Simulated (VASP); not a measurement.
# CoSi2 (Fm-3m) in VASP: relaxation of cell and atoms with PBE+D3(BJ)

Aim: the relaxation of cell and atoms of CoSi2 with PBE+D3(BJ).

Everything below comes from runs of VASP 6.6.1. Logs are shortened: lines on timing, memory, paths and dates and some standing lists are left out, and cuts for length are marked.

**1. The cell of the first run**

It takes space group Fm-3m (No. 225, cubic). The conventional cell has a = 5.365 Å, b = 5.365 Å, c = 5.365 Å, α = 90.00°, β = 90.00°, γ = 90.00°. Co (site symmetry m-3m) has 8 Si at 2.32 Å within 3.1 Å. Si (site symmetry -43m) has 4 Co at 2.32 Å and 6 Si at 2.68 Å within 3.1 Å.

**2. Relaxation of cell and atoms, PBE+D3(BJ)**

Input file INCAR:

```
ALGO = Normal ; EDIFF = 1E-6
EDIFFG = -0.005 ; ENCUT = 600
GGA = PE ; IBRION = 2
ISIF = 3 ; ISMEAR = 0
IVDW = 12 ; LASPH = T
LCHARG = F ; LREAL = F
LWAVE = F ; NELM = 80
NSW = 100 ; PREC = Accurate
SIGMA = 0.1
```

Input file KPOINTS:

```
k-points
0
Gamma
  14 14 14
```

Input file POSCAR:

```
CoSi2
1.0
    0.0000000000      2.6825000000      2.6825000000
    2.6825000000      0.0000000000      2.6825000000
    2.6825000000      2.6825000000      0.0000000000
Co Si
1 2
Direct
    0.0000000000      0.0000000000      0.0000000000
    0.2500000000      0.2500000000      0.2500000000
    0.7500000000      0.7500000000      0.7500000000
```

Potentials or basis: VASP PAW PBE potentials, release 64 (Co, Si).

Launch:

```console
> cat potpaw_PBE.64/Co/POTCAR potpaw_PBE.64/Si/POTCAR > POTCAR
> mpirun -np 1 vasp_std > vasp.out
```

OUTCAR:

```text
EDIFF = 1E-6
   EDIFFG = -0.005
   ENCUT = 600
   GGA = PE
   IBRION = 2
   ISIF = 3
   ISMEAR = 0
   IVDW = 12
   LASPH = T
   LREAL = F
   NELM = 80
   NSW = 100
   PREC = Accurate
 IVDW          = 12

 ion  position               nearest neighbor table
   1  0.000  0.000  0.000-   3 2.32   3 2.32   3 2.32   2 2.32   3 2.32   2 2.32   2 2.32   2 2.32

   2  0.250  0.250  0.250-   1 2.32   1 2.32   1 2.32   1 2.32   3 2.68   3 2.68   3 2.68   3 2.68
                             3 2.68   3 2.68
   3  0.750  0.750  0.750-   1 2.32   1 2.32   1 2.32   1 2.32   2 2.68   2 2.68   2 2.68   2 2.68
                             2 2.68   2 2.68

  LATTYP: Found a face centered cubic cell.
 ALAT       =     5.3650000000

  Lattice vectors:

 A1 = (   0.0000000000,   2.6825000000,   2.6825000000)
 A2 = (   2.6825000000,   0.0000000000,   2.6825000000)
 A3 = (   2.6825000000,   2.6825000000,   0.0000000000)

Analysis of symmetry for initial positions (statically):
=====================================================================
 Subroutine PRICEL returns:
 Original cell was already a primitive cell.

 Routine SETGRP: Setting up the symmetry group for a
 face centered cubic supercell.

 Subroutine GETGRP returns: Found 48 space group operations
 (whereof 48 operations were pure point group operations)
 out of a pool of 48 trial point group operations.

The static configuration has the point symmetry O_h .

Analysis of symmetry for dynamics (positions and initial velocities):
=====================================================================
 Subroutine PRICEL returns:
 Original cell was already a primitive cell.

 Routine SETGRP: Setting up the symmetry group for a
 face centered cubic supercell.

 Subroutine GETGRP returns: Found 48 space group operations
 (whereof 48 operations were pure point group operations)
 out of a pool of 48 trial point group operations.

The dynamic configuration has the point symmetry O_h .

 Subroutine INISYM returns: Found 48 space group operations
 (whereof 48 operations are pure point group operations),
 and found     1 'primitive' translations

----------------------------------------------------------------------------------------

                                     Primitive cell

  volume of cell :      38.6055

  direct lattice vectors                    reciprocal lattice vectors
     0.000000000  2.682500000  2.682500000    -0.186393290  0.186393290  0.186393290
     2.682500000  0.000000000  2.682500000     0.186393290 -0.186393290  0.186393290
     2.682500000  2.682500000  0.000000000     0.186393290  0.186393290 -0.186393290

  length of vectors
     3.793627881  3.793627881  3.793627881     0.322842648  0.322842648  0.322842648

  position of ions in fractional coordinates (direct lattice)
     0.000000000  0.000000000  0.000000000
     0.250000000  0.250000000  0.250000000
     0.750000000  0.750000000  0.750000000

  ion indices of the primitive-cell ions
   primitive index   ion index
                 1           1
                 2           2
                 3           3

----------------------------------------------------------------------------------------

 KPOINTS: k-points

Automatic generation of k-mesh.
 Grid dimensions read from file:
 generate k-points for:   14   14   14

 Generating k-lattice:

  Cartesian coordinates                     Fractional coordinates (reciprocal lattice)
    -0.013313806  0.013313806  0.013313806     0.071428571  0.000000000  0.000000000
     0.013313806 -0.013313806  0.013313806     0.000000000  0.071428571  0.000000000
     0.013313806  0.013313806 -0.013313806     0.000000000  0.000000000  0.071428571

  Length of vectors
     0.023060189  0.023060189  0.023060189

  Shift w.r.t. Gamma in fractional coordinates (k-lattice)
     0.000000000  0.000000000  0.000000000

 Subroutine IBZKPT returns following result:
 ===========================================

 Found    104 irreducible k-points:

 Following reciprocal coordinates:
            Coordinates               Weight
  0.000000  0.000000  0.000000      1.000000
  0.071429  0.000000  0.000000      8.000000
  0.142857  0.000000  0.000000      8.000000
  0.214286  0.000000  0.000000      8.000000
  0.285714  0.000000  0.000000      8.000000
  0.357143  0.000000  0.000000      8.000000
[... 16 lines left out ...]
  0.214286  0.142857  0.000000     24.000000
  0.285714  0.142857  0.000000     24.000000
 [... further k-points ...]
   k-points           NKPTS =    104   k-points in BZ     NKDIM =    104   number of bands    NBANDS=     12
   number of dos      NEDOS =    301   number of ions     NIONS =      3
   total plane-waves  NPLWV =  27000
   dimension x,y,z NGX =    30 NGY =   30 NGZ =   30
   dimension x,y,z NGXF=    60 NGYF=   60 NGZF=   60
   ions per type =               1   2
   NGX,Y,Z   is equivalent  to a cutoff of  13.15, 13.15, 13.15 a.u.
   NGXF,Y,Z  is equivalent  to a cutoff of  26.29, 26.29, 26.29 a.u.
 SYSTEM =  unknown system
   PREC   = accura    normal or accurate (medium, high low for compatibility)
   ISTART =      0    job   : 0-new  1-cont  2-samecut
   ICHARG =      2    charge: 1-file 2-atom 10-const
   ISPIN  =      1    spin polarized calculation?
   LNONCOLLINEAR =      F non collinear calculations
   LSORBIT =      F    spin-orbit coupling
   LASPH  =      T    aspherical Exc in radial PAW
   ENCUT  =  600.0 eV  44.10 Ry    6.64 a.u.   7.58  7.58  7.58*2*pi/ulx,y,z
   NELM   =     80;   NELMIN=  2; NELMDL= -5     # of ELM steps
   EDIFF  = 0.1E-05   stopping-criterion for ELM
   LREAL  =      F    real-space projection
   EDIFFG = -.5E-02   stopping-criterion for IOM
   NSW    =    100    number of steps for IOM
   IBRION =      2    ionic relax: 0-MD 1-quasi-New 2-CG
   NFREE  =      1    steps in history (QN), initial steepest desc. (CG)
   ISIF   =      3    stress and relaxation
   ISYM   =      2    0-nonsym 1-usesym 2-fastsym
   POTIM  = 0.5000    time-step for ionic-motion
   TEBEG  =    0.0;   TEEND  =   0.0 temperature during run
   PSTRESS=    0.0 pullay stress
   NELECT =      17.0000    total number of electrons
   NUPDOWN=      -1.0000    fix difference up-down
   EMIN   =  10.00;   EMAX   =-10.00  energy-range for DOS
   EFERMI =   0.00;   METHOD = LEGACY
   ISMEAR =     0;   SIGMA  =   0.10  broadening in eV -4-tet -1-fermi 0-gaus
   EFERMI_NEDOS =   21; number of points for ismear=-14 and -15
   IALGO  =     38    algorithm
   IMIX   =      4    mixing-type and parameters
     AMIX     =   0.40;   BMIX     =  1.00
     AMIX_MAG =   1.60;   BMIX_MAG =  1.00
  volume/ion in A,a.u.               =      12.87        86.84
  Fermi-wavevector in a.u.,A,eV,Ry     =   1.245493  2.353641 21.106087  1.551254
  Thomas-Fermi vector in A             =   2.379713
   LORBIT       =      0    0 simple, 1 ext, 2 COOP (PROOUT), +10 PAW based schemes
   GGA     = PE    functional components
   LHFCALC =     F    Hartree Fock is set to
   AEXX    =    0.0000 exact exchange contribution
   IVDW    =    12    specifies the selected vdW correction
   LEPSILON=     F    determine dielectric tensor
   LRPA    =     F    only Hartree local field effects (RPA)
 conjugate gradient relaxation of ions
 non-spin polarized calculation
 Gauss-broadening in eV      SIGMA  =   0.10
  energy-cutoff  :      600.00
  volume of cell :       38.61
 maximum number of plane-waves:      1308
   NGX = 15   NGY = 15   NGZ = 15

--------------------------------------- Ionic step        1  -------------------------------------------

 number of electron      17.0000005 magnetization

 Free energy of the ion-electron system (eV)
  ---------------------------------------------------
  ext. energy  EPLUGINS =         0.00000000
  ---------------------------------------------------
  free energy    TOTEN  =       -19.29706429 eV

  energy without entropy =      -19.29188776  energy(sigma->0) =      -19.29447603

------------------------ aborting loop because EDIFF is reached ----------------------------------------

 Edisp (eV)   -1.31950

 E8    (eV) :    -0.5554

  FORCE on cell =-STRESS in cart. coord.  units (eV):
  Direction    XX          YY          ZZ          XY          YZ          ZX
  --------------------------------------------------------------------------------------
  -------------------------------------------------------------------------------------
  Total      -1.51943    -1.51943    -1.51943    -0.00000     0.00000    -0.00000
  in kB     -63.05842   -63.05842   -63.05842    -0.00000     0.00000    -0.00000
  external pressure =      -63.06 kB  Pullay stress =        0.00 kB

 VOLUME and BASIS-vectors are now :
 -----------------------------------------------------------------------------
  energy-cutoff  :      600.00
  volume of cell :       38.61
      direct lattice vectors                 reciprocal lattice vectors
     0.000000000  2.682500000  2.682500000    -0.186393290  0.186393290  0.186393290
     2.682500000  0.000000000  2.682500000     0.186393290 -0.186393290  0.186393290
     2.682500000  2.682500000  0.000000000     0.186393290  0.186393290 -0.186393290
[... 124 lines left out ...]
 POSITION                                       TOTAL-FORCE (eV/Angst)
 -----------------------------------------------------------------------------------
      2.65060      0.00000      2.65060        -0.000000      0.000000     -0.000000
      1.32530      1.32530      1.32530         0.000000      0.000000      0.000000
      3.97590      3.97590      3.97590         0.000000     -0.000000     -0.000000
 -----------------------------------------------------------------------------------
    total drift:                                0.000000     -0.000000     -0.000000

  FREE ENERGIE OF THE ION-ELECTRON SYSTEM (eV)
  ---------------------------------------------------
  free  energy   TOTEN  =       -20.6439586637 eV

  energy  without entropy=      -20.6389090987  energy(sigma->0) =      -20.64143388

--------------------------------------- Ionic step        5  -------------------------------------------

 number of electron      16.9999999 magnetization

 Free energy of the ion-electron system (eV)
  ---------------------------------------------------
  ext. energy  EPLUGINS =         0.00000000
  ---------------------------------------------------
  free energy    TOTEN  =       -19.27585081 eV

  energy without entropy =      -19.27079851  energy(sigma->0) =      -19.27332466

 E-fermi :  10.5159     XC(G=0): -11.8850

 val. band max:       10.4241654566   @ k =   0.4286   0.0714   0.0000
 cond. band min:      10.5159020891   @ k =   0.4286   0.2143   0.0714
 fundamental gap:      0.0917366326
 Fermi energy:        10.5158678675

 k-point     1 :       0.0000    0.0000    0.0000
  band No.  band energies     occupation
      1      -2.8563      2.00000
      2       6.2889      2.00000
      3       6.2889      2.00000
      4       6.2889      2.00000
      5       8.4946      2.00000
      6       8.4946      2.00000
      7      11.5614      0.00000
      8      13.9603      0.00000
      9      13.9603      0.00000
     10      14.0319      0.00000
     11      14.0319      0.00000
     12      14.0319      0.00000

 k-point     2 :       0.0714    0.0000    0.0000
  band No.  band energies     occupation
      1      -2.7770      2.00000
      2       6.1017      2.00000
      3       6.3174      2.00000
      4       6.3174      2.00000
      5       8.4700      2.00000
      6       8.4700      2.00000
      7      11.6010      0.00000
      8      12.7389      0.00000
      9      13.3388      0.00000
     10      13.3388      0.00000
     11      14.6882      0.00000
     12      14.6882      0.00000
[... 316 lines left out ...]
 k-point    24 :       0.2857    0.1429    0.0000
  band No.  band energies     occupation
      1      -1.7095      2.00000
      2       4.5524      2.00000
      3       6.4343      2.00000
      4       6.5077      2.00000
      5       7.6544      2.00000
      6       8.6823      2.00000
      7       9.5789      2.00000
      8      10.6078      0.19359
      9      11.2806      0.00000
     10      12.5739      0.00000
     11      14.7131      0.00000
     12      15.5347      0.00000

 [... further k-points ...]

------------------------ aborting loop because EDIFF is reached ----------------------------------------

 Edisp (eV)   -1.36811

 E8    (eV) :    -0.5760

  FORCE on cell =-STRESS in cart. coord.  units (eV):
  Direction    XX          YY          ZZ          XY          YZ          ZX
  --------------------------------------------------------------------------------------
  -------------------------------------------------------------------------------------
  Total       0.00085     0.00085     0.00085     0.00000     0.00000    -0.00000
  in kB       0.03641     0.03641     0.03641     0.00000     0.00000    -0.00000
  external pressure =        0.04 kB  Pullay stress =        0.00 kB

 VOLUME and BASIS-vectors are now :
 -----------------------------------------------------------------------------
  energy-cutoff  :      600.00
  volume of cell :       37.28
      direct lattice vectors                 reciprocal lattice vectors
    -0.000000000  2.651326273  2.651326273    -0.188584862  0.188584862  0.188584862
     2.651326273  0.000000000  2.651326273     0.188584862 -0.188584862  0.188584862
     2.651326273  2.651326273 -0.000000000     0.188584862  0.188584862 -0.188584862

 POSITION                                       TOTAL-FORCE (eV/Angst)
 -----------------------------------------------------------------------------------
      2.65133      2.65133     -0.00000        -0.000000     -0.000000      0.000000
      1.32566      1.32566      1.32566        -0.000000      0.000000      0.000000
      3.97699      3.97699      3.97699         0.000000      0.000000     -0.000000
 -----------------------------------------------------------------------------------
    total drift:                                0.000000     -0.000000     -0.000000

  FREE ENERGIE OF THE ION-ELECTRON SYSTEM (eV)
  ---------------------------------------------------
  free  energy   TOTEN  =       -20.6439651669 eV

  energy  without entropy=      -20.6389128667  energy(sigma->0) =      -20.64143902

 reached required accuracy - stopping structural energy minimisation
```

Wall time 4.9 min (1 thread of Intel Xeon 8259CL, shared host); peak memory 0.23 GiB.

Results:

| Property | Result |
| --- | --- |
| Free energy | -20.6440 eV |
| Relaxed volume | 12.43 Å³/atom |
| Relaxed cell | a = 3.750 Å, b = 3.750 Å, c = 3.750 Å, α = 60.00°, β = 60.00°, γ = 60.00° |
| Space group after relaxing (to 0.1 Å) | Fm-3m (No. 225) |
| Energy gained by relaxing | 9.1 meV/atom |
| Ionic steps | 5 |
| Pressure after relaxing | 0.0 GPa |
| Band gap on the k mesh | zero (an odd number of electrons rules out a gap without spin polarisation) |
| Dispersion energy per atom | -0.456 eV |

The path:
```
step  energy change (eV)  largest force (eV/Å)  pressure (GPa)  volume (Å³)
   1              0.0000                0.0000           -6.31        38.61
   2              0.0080                0.0000            8.16        35.84
   3             -0.0274                0.0000           -0.20        37.28
   4             -0.0274                0.0000            0.08        37.24
   5             -0.0274                0.0000            0.00        37.28
```

Final structure:
```
Co Si
1.0
     0.00000    2.65133    2.65133
     2.65133    0.00000    2.65133
     2.65133    2.65133    0.00000
Co Si
1 2
Direct
  0.00000 0.00000 0.00000
  0.25000 0.25000 0.25000
  0.75000 0.75000 0.75000
```

Caveat: the run has no spin polarisation.
